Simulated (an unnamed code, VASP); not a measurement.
C in VASP and in the unnamed code

Contents of INCAR:

```
SYSTEM = C
  ALGO = Normal
  EDIFF = 1E-7
  ENCUT = 520
  GGA = PE
  ISIF = 2
  ISMEAR = 0
  IVDW = 12
  LASPH = .TRUE.
  LCHARG = .FALSE.
  LREAL = .FALSE.
  LWAVE = .FALSE.
  NBANDS = 11
  NELM = 100
  PREC = Accurate
  SIGMA = 0.03
```

The input KPOINTS:

```
k-points
0
G
  16 16 16
  0 0 0
```

File POSCAR:

```
C
1.0
    0.0000000000      2.1895892675      3.4862287771
    1.2648346047      0.0000000000      3.4862287771
    1.2648346047      2.1895892675      0.0000000000
C
2
Direct
    0.1579107009      0.8420892991      0.1579107009
    0.8420892991      0.1579107009      0.8420892991
```

Input for the unnamed code:

```yaml
crystal:
  lattice:
    - [0.0, 2.1895892675, 3.4862287771]
    - [1.2648346047, 0.0, 3.4862287771]
    - [1.2648346047, 2.1895892675, 0.0]
  atoms:
    - { symbol: C, position: [0.1579107009, 0.8420892991, 0.1579107009] }
    - { symbol: C, position: [0.8420892991, 0.1579107009, 0.8420892991] }
basis:
  ecutwfc: 520.0
kpoints:
  mp_grid: { grid: [16, 16, 16] }
hamiltonian:
  xc: pbe
  pseudopotentials: { kind: paw, paw: { folder: soft_1 } }
  dispersion: d3bj
scf:
  occupations: { method: gaussian, width: 0.03 }
output:
  forces: true
  stress: true
  eigenvalues: true
```

Alike in both runs: task single point; functional PBE; dispersion D3(BJ); k mesh 16 × 16 × 16; occupations gaussian, width 0.03 eV; no spin polarisation.

|  | VASP | unnamed code |
| --- | --- | --- |
| version | VASP 6.6.1 | unnamed code |
| potentials or method | VASP PAW PBE potentials, release 64 (C) | scalar-relativistic, plane waves, PAW |
| plane-wave cutoff (eV) | 520 | 520 |
| valence electrons in the cell | 8 | 8 |

|  | VASP | unnamed code | unnamed code less VASP |
| --- | --- | --- | --- |
| gap on the k mesh at the Fermi level (eV) | none | none | - |
| pressure (GPa) | -16.4 | -16.8 | -0.34 |
| traceless stress, the component that is largest in VASP (GPa) | 15.83 | 16.23 | +0.401 |
| rms of the force components (eV/Å) | 2.120 | 2.111 | -0.0088 |

Atom by atom the forces differ by 0.009 eV/Å (rms over components). A gap of «none» marks a metal or a gap that the smearing closes.

Run times:

- unnamed code: 3.4 s of wall time on 1 thread of an AMD EPYC 9R45 (Zen 5), started by `dft run input.yaml --threads 1 --pin off --max-ram 2048MiB --backend cpu --events-out ev --progress --plain --runs-dir out`.

Each time is that of a single run on a host shared with other jobs, which can slow it. A time includes anything else that the run computed. The unnamed code was a development build.
